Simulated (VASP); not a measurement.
# Al2O3 (I2_13) in VASP: further runs, part 2 of 2

VASP 6.6.1. Earlier steps stand in the parts before.

**4. Relaxation of cell and atoms, PBE**

File INCAR:

```
SYSTEM = Al2O3
PREC = Accurate ; ENCUT = 600
EDIFF = 1E-7 ; ISMEAR = 0
SIGMA = 0.02 ; LREAL = .False.
LASPH = .True. ; NELM = 100
ALGO = Normal ; ISIF = 3
LWAVE = .False. ; LCHARG = .False.
GGA = PE ; IBRION = 2
NSW = 100 ; EDIFFG = -0.01
```

File KPOINTS:

```
Automatic mesh
0
Gamma
  4 4 4
  0 0 0
```

File POSCAR:

```
Al2O3
1.0
   -4.5686009300      4.5686009300      4.5686009300
    4.5686009300     -4.5686009300      4.5686009300
    4.5686009300      4.5686009300     -4.5686009300
Al O
4 6
Direct
    0.7500000000      0.7500000000      0.7500000000
    0.5000000000      0.0000000000      0.7500000000
    0.0000000000      0.7500000000      0.5000000000
    0.7500000000      0.5000000000      0.0000000000
    0.5866950600      0.8366950600      0.7500000000
    0.8366950600      0.7500000000      0.5866950600
    0.7500000000      0.5866950600      0.8366950600
    0.2500000000      0.9133049400      0.6633049400
    0.6633049400      0.2500000000      0.9133049400
    0.9133049400      0.6633049400      0.2500000000
```

Potentials or basis: VASP PAW PBE potentials, release 64 (Al, O).

Run with:

```
> cat potpaw_PBE.64/Al/POTCAR potpaw_PBE.64/O/POTCAR > POTCAR
> mpirun -np 1 vasp_std > vasp.out
```

OUTCAR:

```text
SYSTEM = Al2O3
   PREC = Accurate
   ENCUT = 600
   EDIFF = 1E-7
   ISMEAR = 0
   LREAL = .False.
   LASPH = .True.
   NELM = 100
   ISIF = 3
   GGA = PE
   IBRION = 2
   NSW = 100
   EDIFFG = -0.01

 ion  position               nearest neighbor table
   1  0.750  0.750  0.750-   5 1.65   6 1.65   7 1.65   2 3.23   3 3.23   4 3.23
   2  0.500  0.000  0.750-   5 1.65   8 1.65   9 1.65   1 3.23   4 3.23   3 3.23
   3  0.000  0.750  0.500-   6 1.65   8 1.65  10 1.65   1 3.23   4 3.23   2 3.23
   4  0.750  0.500  0.000-   7 1.65   9 1.65  10 1.65   3 3.23   1 3.23   2 3.23
   5  0.587  0.837  0.750-   1 1.65   2 1.65
   6  0.837  0.750  0.587-   1 1.65   3 1.65
   7  0.750  0.587  0.837-   1 1.65   4 1.65
   8  0.250  0.913  0.663-   2 1.65   3 1.65
   9  0.663  0.250  0.913-   2 1.65   4 1.65
  10  0.913  0.663  0.250-   3 1.65   4 1.65

  LATTYP: Found a body centered cubic cell.
 ALAT       =     9.1372018600

  Lattice vectors:

 A1 = (  -4.5686009300,   4.5686009300,   4.5686009300)
 A2 = (   4.5686009300,  -4.5686009300,   4.5686009300)
 A3 = (   4.5686009300,   4.5686009300,  -4.5686009300)

Analysis of symmetry for initial positions (statically):
=====================================================================
 Subroutine PRICEL returns:
 Original cell was already a primitive cell.

 Routine SETGRP: Setting up the symmetry group for a
 body centered cubic supercell.

 Subroutine GETGRP returns: Found 12 space group operations
 (whereof  3 operations were pure point group operations)
 out of a pool of 48 trial point group operations.

The static configuration has the point symmetry C_3 .
 The point group associated with its full space group is T   .

Analysis of symmetry for dynamics (positions and initial velocities):
=====================================================================
 Subroutine PRICEL returns:
 Original cell was already a primitive cell.

 Routine SETGRP: Setting up the symmetry group for a
 body centered cubic supercell.

[... 112 lines left out ...]
   POTIM  = 0.5000    time-step for ionic-motion
   TEBEG  =    0.0;   TEEND  =   0.0 temperature during run
   PSTRESS=    0.0 pullay stress
   NELECT =      48.0000    total number of electrons
   NUPDOWN=      -1.0000    fix difference up-down
   EMIN   =  10.00;   EMAX   =-10.00  energy-range for DOS
   EFERMI =   0.00;   METHOD = LEGACY
   ISMEAR =     0;   SIGMA  =   0.02  broadening in eV -4-tet -1-fermi 0-gaus
   EFERMI_NEDOS =   21; number of points for ismear=-14 and -15
   IALGO  =     38    algorithm
   IMIX   =      4    mixing-type and parameters
     AMIX     =   0.40;   BMIX     =  1.00
     AMIX_MAG =   1.60;   BMIX_MAG =  1.00
  volume/ion in A,a.u.               =      38.14       257.40
  Fermi-wavevector in a.u.,A,eV,Ry     =   0.820387  1.550306  9.157191  0.673035
  Thomas-Fermi vector in A             =   1.931360
   LORBIT       =      0    0 simple, 1 ext, 2 COOP (PROOUT), +10 PAW based schemes
   GGA     = PE    functional components
   LHFCALC =     F    Hartree Fock is set to
   AEXX    =    0.0000 exact exchange contribution
   IVDW    =     0    specifies the selected vdW correction
   LEPSILON=     F    determine dielectric tensor
   LRPA    =     F    only Hartree local field effects (RPA)
 conjugate gradient relaxation of ions
 non-spin polarized calculation
 Gauss-broadening in eV      SIGMA  =   0.02
  energy-cutoff  :      600.00
  volume of cell :      381.43
 maximum number of plane-waves:     12838
   NGX = 31   NGY = 31   NGZ = 31

--------------------------------------- Ionic step        1  -------------------------------------------

 number of electron      48.0000026 magnetization

 Free energy of the ion-electron system (eV)
  ---------------------------------------------------
  ext. energy  EPLUGINS =         0.00000000
  ---------------------------------------------------
  free energy    TOTEN  =       -68.48250848 eV

  energy without entropy =      -68.48250848  energy(sigma->0) =      -68.48250848

------------------------ aborting loop because EDIFF is reached ----------------------------------------

  FORCE on cell =-STRESS in cart. coord.  units (eV):
  Direction    XX          YY          ZZ          XY          YZ          ZX
  --------------------------------------------------------------------------------------
  -------------------------------------------------------------------------------------
  Total        8.7787923      8.7787923      8.7787923      0.0000000      0.0000000     -0.0000000
  in kB       36.8753112     36.8753112     36.8753112      0.0000000      0.0000000     -0.0000000
  external PRESSURE =      36.8753112 kB  Pullay stress =       0.0000000 kB
[... 251 lines left out ...]
--------------------------------------- Ionic step        7  -------------------------------------------

 number of electron      47.9999994 magnetization

 Free energy of the ion-electron system (eV)
  ---------------------------------------------------
  ext. energy  EPLUGINS =         0.00000000
  ---------------------------------------------------
  free energy    TOTEN  =       -69.17722371 eV

  energy without entropy =      -69.17722371  energy(sigma->0) =      -69.17722371

 E-fermi :  -4.0497     XC(G=0):  -4.2607

 val. band max:       -4.1527765170   @ k =   0.2500   0.2500   0.0000
 cond. band min:      -0.1325808409   @ k =   0.0000   0.0000   0.0000
 fundamental gap:      4.0201956762
 Fermi energy:        -4.0496805870

 k-point     1 :       0.0000    0.0000    0.0000
  band No.  band energies     occupation
      1     -20.7120      2.00000
      2     -20.2264      2.00000
      3     -20.2264      2.00000
      4     -20.2264      2.00000
      5     -19.9547      2.00000
      6     -19.9547      2.00000
[... 290 lines left out ...]
  FREE ENERGIE OF THE ION-ELECTRON SYSTEM (eV)
  ---------------------------------------------------
  free  energy   TOTEN  =       -69.1772237083 eV

  energy  without entropy=      -69.1772237083  energy(sigma->0) =      -69.17722371

 reached required accuracy - stopping structural energy minimisation
```

Wall time 13 min (1 thread of Intel Xeon Platinum 8488C (Sapphire Rapids), shared host); peak memory 0.65 GiB.

What came out:

```
Free energy                           : -69.1772 eV
Relaxed volume                        : 41.92 Å³/atom
Relaxed cell                          : a = 8.166 Å, b = 8.166 Å, c = 8.166 Å, α = 109.47°, β = 109.47°, γ = 109.47°
Space group after relaxing (to 0.1 Å) : I2_13 (No. 199)
Energy gained by relaxing             : 69.5 meV/atom
Ionic steps                           : 7
Pressure after relaxing               : 0.0 GPa
Largest force after relaxing          : 0.005 eV/Å
Band gap on the k mesh                : 4.02 eV (least direct gap 4.18 eV)
```

Forces in eV/Å, atoms in the order of the input:
```
Al  -0.002 -0.002 -0.002
Al   0.002  0.002 -0.002
Al   0.002 -0.002  0.002
Al  -0.002  0.002  0.002
O    0.000  0.000  0.005
O    0.000  0.005  0.000
O    0.005  0.000  0.000
O   -0.005  0.000  0.000
O    0.000 -0.005  0.000
O    0.000  0.000 -0.005
```

Step by step:
```tsv
step	energy change (eV)	largest force (eV/Å)	pressure (GPa)	volume (Å³)
1	0.0000	0.6957	3.69	381.43
2	-0.2818	1.0035	-2.05	431.97
3	-0.3814	0.9393	-0.37	413.82
4	-0.5539	0.6238	-0.36	417.81
5	-0.6809	0.0716	-0.67	425.49
6	-0.6748	0.0749	0.85	411.91
7	-0.6947	0.0054	0.00	419.24
```

Final structure:
```
CELL_PARAMETERS angstrom
-4.71485 4.71485 4.71485
4.71485 -4.71485 4.71485
4.71485 4.71485 -4.71485
ATOMIC_POSITIONS crystal
Al 0.72976 0.72976 0.72976
Al 0.50000 0.00000 0.77024
Al 0.00000 0.77024 0.50000
Al 0.77024 0.50000 0.00000
O 0.59161 0.84161 0.75000
O 0.84161 0.75000 0.59161
O 0.75000 0.59161 0.84161
O 0.25000 0.90839 0.65839
O 0.65839 0.25000 0.90839
O 0.90839 0.65839 0.25000
```

A k mesh can miss the band edges.

**5. Relaxation of cell and atoms, PBE**

This run uses another cell than the first one, of 43.02 Å³/atom.

File INCAR:

```
SYSTEM = Al2O3
  ALGO = Normal
  EDIFF = 1E-7
  EDIFFG = -0.01
  ENCUT = 600
  GGA = PE
  IBRION = 2
  ISIF = 3
  ISMEAR = 0
  LASPH = .True.
  LCHARG = .False.
  LREAL = .False.
  LWAVE = .False.
  NELM = 100
  NSW = 100
  PREC = Accurate
  SIGMA = 0.02
```

File KPOINTS:

```
k-points
0
Gamma
  4 4 4
  0 0 0
```

File POSCAR:

```
Al2O3
1.0
   -4.7554258845      4.7554258845      4.7554258845
    4.7554258845     -4.7554258845      4.7554258845
    4.7554258845      4.7554258845     -4.7554258845
Al O
4 6
Direct
    0.7407154860      0.7407154860      0.7407154860
    0.5000000000      0.0000000000      0.7592845140
    0.0000000000      0.7592845140      0.5000000000
    0.7592845140      0.5000000000      0.0000000000
    0.6094146419      0.8594146419      0.7500000000
    0.8594146419      0.7500000000      0.6094146419
    0.7500000000      0.6094146419      0.8594146419
    0.2500000000      0.8905853581      0.6405853581
    0.6405853581      0.2500000000      0.8905853581
    0.8905853581      0.6405853581      0.2500000000
```

Potentials or basis: VASP PAW PBE potentials, release 64 (Al, O).

Run with:

```
> cat potpaw_PBE.64/Al/POTCAR potpaw_PBE.64/O/POTCAR > POTCAR
> mpirun -np 1 vasp_std > vasp.out
```

OUTCAR:

```text
SYSTEM = Al2O3
   EDIFF = 1E-7
   EDIFFG = -0.01
   ENCUT = 600
   GGA = PE
   IBRION = 2
   ISIF = 3
   ISMEAR = 0
   LASPH = .True.
   LREAL = .False.
   NELM = 100
   NSW = 100
   PREC = Accurate

 ion  position               nearest neighbor table
   1  0.741  0.741  0.741-   5 1.69   6 1.69   7 1.69
   2  0.500  0.000  0.759-   8 1.69   9 1.69   5 1.69
   3  0.000  0.759  0.500-   8 1.69   6 1.69  10 1.69
   4  0.759  0.500  0.000-   9 1.69   7 1.69  10 1.69
   5  0.609  0.859  0.750-   1 1.69   2 1.69
   6  0.859  0.750  0.609-   1 1.69   3 1.69
   7  0.750  0.609  0.859-   1 1.69   4 1.69
   8  0.250  0.891  0.641-   2 1.69   3 1.69
   9  0.641  0.250  0.891-   2 1.69   4 1.69
  10  0.891  0.641  0.250-   3 1.69   4 1.69

  LATTYP: Found a body centered cubic cell.
[... 192 lines left out ...]
  -------------------------------------------------------------------------------------
  Total       -0.1453511     -0.1453511     -0.1453511     -0.0000000     -0.0000000      0.0000000
  in kB       -0.5413779     -0.5413779     -0.5413779     -0.0000000     -0.0000000      0.0000000
  external PRESSURE =      -0.5413779 kB  Pullay stress =       0.0000000 kB
[... 75 lines left out ...]
--------------------------------------- Ionic step        3  -------------------------------------------

 number of electron      48.0000001 magnetization

 Free energy of the ion-electron system (eV)
  ---------------------------------------------------
  ext. energy  EPLUGINS =         0.00000000
  ---------------------------------------------------
  free energy    TOTEN  =       -69.20791499 eV

  energy without entropy =      -69.20791499  energy(sigma->0) =      -69.20791499

 E-fermi :  -4.0755     XC(G=0):  -4.1806

 val. band max:       -4.1786748759   @ k =   0.2500   0.2500   0.0000
 cond. band min:      -0.1617298834   @ k =   0.0000   0.0000   0.0000
 fundamental gap:      4.0169449924
 Fermi energy:        -4.0755429599

 k-point     1 :       0.0000    0.0000    0.0000
  band No.  band energies     occupation
      1     -20.7552      2.00000
      2     -20.2707      2.00000
      3     -20.2707      2.00000
      4     -20.2707      2.00000
      5     -19.9983      2.00000
      6     -19.9983      2.00000
[... 290 lines left out ...]
  FREE ENERGIE OF THE ION-ELECTRON SYSTEM (eV)
  ---------------------------------------------------
  free  energy   TOTEN  =       -69.2079149877 eV

  energy  without entropy=      -69.2079149877  energy(sigma->0) =      -69.20791499

 reached required accuracy - stopping structural energy minimisation
```

CONTCAR:

```text
Al2O3
   1.00000000000000
    -4.7533458286122716    4.7533458286122716    4.7533458286122716
     4.7533458286122716   -4.7533458286122716    4.7533458286122716
     4.7533458286122716    4.7533458286122716   -4.7533458286122716
  Al              O
     4     6
Direct
     0.7406941009634993    0.7406941009634993    0.7406941009634993
     0.5000000000000000    0.0000000000000000    0.7593058990365007
     0.0000000000000000    0.7593058990365007    0.5000000000000000
     0.7593058990365007    0.5000000000000000    0.0000000000000000
     0.6094267095860635    0.8594267095860635    0.7500000000000000
     0.8594267095860635    0.7500000000000000    0.6094267095860635
     0.7500000000000000    0.6094267095860635    0.8594267095860635
     0.2500000000000000    0.8905732904139365    0.6405732904139365
     0.6405732904139365    0.2500000000000000    0.8905732904139365
     0.8905732904139365    0.6405732904139365    0.2500000000000000

  0.00000000E+00  0.00000000E+00  0.00000000E+00
  0.00000000E+00  0.00000000E+00  0.00000000E+00
  0.00000000E+00  0.00000000E+00  0.00000000E+00
  0.00000000E+00  0.00000000E+00  0.00000000E+00
  0.00000000E+00  0.00000000E+00  0.00000000E+00
  0.00000000E+00  0.00000000E+00  0.00000000E+00
  0.00000000E+00  0.00000000E+00  0.00000000E+00
  0.00000000E+00  0.00000000E+00  0.00000000E+00
  0.00000000E+00  0.00000000E+00  0.00000000E+00
  0.00000000E+00  0.00000000E+00  0.00000000E+00
```

Run time: 6.2 min. Hardware: 1 thread of Intel Xeon Platinum 8488C (Sapphire Rapids), shared host; peak memory 0.78 GiB.

What came out:

* Free energy: -69.2079 eV
* Relaxed volume: 42.96 Å³/atom
* Relaxed cell: a = 8.233 Å, b = 8.233 Å, c = 8.233 Å, α = 109.47°, β = 109.47°, γ = 109.47°
* Space group after relaxing (to 0.1 Å): I2_13 (No. 199)
* Energy gained by relaxing: 0.0 meV/atom
* Ionic steps: 3
* Pressure after relaxing: 0.0 GPa
* Largest force after relaxing: 0.005 eV/Å
* Band gap on the k mesh: 4.02 eV (least direct gap 4.19 eV)

Forces in eV/Å, atoms in the order of the input:
```
Al  -0.003 -0.003 -0.003
Al   0.003  0.003 -0.003
Al   0.003 -0.003  0.003
Al  -0.003  0.003  0.003
O    0.000  0.000  0.001
O    0.000  0.001  0.000
O    0.001  0.000  0.000
O   -0.001  0.000  0.000
O    0.000 -0.001  0.000
O    0.000  0.000 -0.001
```

Step by step:
```
step  energy change (eV)  largest force (eV/Å)  pressure (GPa)  volume (Å³)
   1              0.0000                0.0059           -0.05       430.16
   2             -0.0001                0.0040            0.04       429.25
   3             -0.0001                0.0047            0.00       429.59
```

Final structure:
```xyz
10
Lattice="-4.7533 4.7533 4.7533 4.7533 -4.7533 4.7533 4.7533 4.7533 -4.7533" Properties=species:S:1:pos:R:3 pbc="T T T"
Al    3.5208    3.5208    3.5208
Al    1.2326    5.9859   -1.2326
Al    5.9859   -1.2326    1.2326
Al   -1.2326    1.2326    5.9859
O     4.7533    2.3767    3.4170
O     2.3767    3.4170    4.7533
O     3.4170    4.7533    2.3767
O     6.0897    0.0000    2.3767
O     2.3767    6.0897    0.0000
O     0.0000    2.3767    6.0897
```

Levels at points of the mesh, in eV from the valence-band top:
```
           k point  band 21  band 22  band 23  band 24  band 25  band 26  band 27  band 28
(0.00, 0.00, 0.00)    -0.37    -0.17    -0.17    -0.17     4.02     6.91     6.91     6.91
(0.50, 0.00, 0.00)    -0.52    -0.20    -0.10     0.00     4.75     5.37     6.52     6.76
(0.50, 0.50, 0.50)    -0.69     0.00     0.00     0.00     5.61     5.61     5.61     6.36
```

A k mesh can miss the band edges.

**6. Summary**

```tsv
task	cell	cutoff (eV)	smearing	gap on the mesh (eV)	pressure (GPa)	relaxed volume (Å³/atom)	largest force (eV/Å)
single point	a = 7.913 Å, angles 109.5°, 10 atoms, atomic positions A	520	gaussian 0.1 eV	4.00	3.8	-	0.69
single point	a = 8.237 Å, angles 109.5°, 10 atoms, atomic positions B	520	gaussian 0.02 eV	4.01	0.0	-	0.01
relaxation of cell and atoms	relaxed from a = 7.913 Å, angles 109.5°, 10 atoms, atomic positions A	600	gaussian 0.02 eV	4.02	0.0	41.92	0.01
relaxation of cell and atoms	relaxed from a = 8.237 Å, angles 109.5°, 10 atoms, atomic positions B	600	gaussian 0.02 eV	4.02	0.0	42.96	-
```

Alike in all rows: level PBE; potentials or basis VASP PAW PBE potentials, release 64 (Al, O); no spin polarisation; k mesh 4 × 4 × 4.

Caveats: the cell stands under pressure (at least some runs).

Total energies depend on the potentials used, so only differences within one code and one set of settings carry meaning.
